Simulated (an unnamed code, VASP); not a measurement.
# LaNiF6: VASP beside the unnamed code

```
CELL_PARAMETERS angstrom
3.57324 2.06301 2.24140
-3.57324 2.06301 2.24140
0.00000 -4.12603 2.24140
ATOMIC_POSITIONS crystal
La 0.50000 0.50000 0.50000
Ni 0.00000 0.00000 0.00000
F 0.27600 0.91600 0.27600
F 0.27600 0.27600 0.91600
F 0.91600 0.27600 0.27600
F 0.72400 0.08400 0.72400
F 0.08400 0.72400 0.72400
F 0.72400 0.72400 0.08400
```

Alike in both runs: task single point; functional r2SCAN; k mesh 4 × 4 × 4; occupations fermi-dirac, width 0.025 eV; no spin polarisation.

```csv
,VASP,unnamed code
version,VASP 6.6.1,unnamed code
potentials or method,"VASP PAW PBE potentials, release 64 (La, Ni_sv_GW, F)",PAW plane waves
plane-wave cutoff (eV),770,500
valence electrons in the cell,71,71
```

|  | VASP | unnamed code | unnamed code less VASP |
| --- | --- | --- | --- |
| gap on the k mesh at the Fermi level (eV) | none | none | - |
| pressure (GPa) | -2.4 | -2.4 | +0.02 |
| traceless stress, the component that is largest in VASP (GPa) | 2.48 | 2.35 | -0.127 |
| rms of the force components (eV/Å) | 0.608 | 0.575 | -0.0331 |

VASP's potentials were made for PBE, not for r2SCAN. Atom by atom the forces differ by 0.039 eV/Å (rms over components). A gap of «none» marks a metal or a gap that the smearing closes. The unnamed code's warnings: structure snapped to symmetry.

Spin-orbit coupling is off throughout.
